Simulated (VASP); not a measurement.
Cu, 1 atom in the cell. The structure is cubic, space group Fm-3m (No. 225). Conventional cell: a = 3.478 Å, b = 3.478 Å, c = 3.478 Å, α = 90.00°, β = 90.00°, γ = 90.00°. Within 3.2 Å of Cu (site symmetry m-3m) lie 12 Cu at 2.46 Å. 

- Program: VASP 6.6.1
- Task: relaxation of cell and atoms
- Functional: LDA
- Potentials or basis: VASP PAW LDA potentials, release 64 (Cu)
- Cutoff: 600 eV
- k mesh: 20 × 20 × 20
- Occupations: gaussian, width 0.1 eV
- Spin: no spin polarisation
- Target pressure: 7.3 GPa
- Dipole correction: no
- Further INCAR settings: ALGO = Normal; EDIFF = 1e-07; IBRION = 2; EDIFFG = -0.002; NSW = 100; ISIF = 3

Potentials or basis: VASP PAW LDA potentials, release 64 (Cu).

Launch:

```bash
$ cat potpaw_LDA.64/Cu/POTCAR > POTCAR
$ mpirun -np 1 vasp_std > vasp.out
```

Hardware: 1 thread of Intel Xeon 8481C, with other jobs on the host.

Task: Estimate the wall time of this run.

Result: Run time: 52 s on 1 thread of Intel Xeon 8481C, with other jobs on the host, peak memory 0.15 GiB. Counts: scf iterations 37, k points 256, ion steps 6.
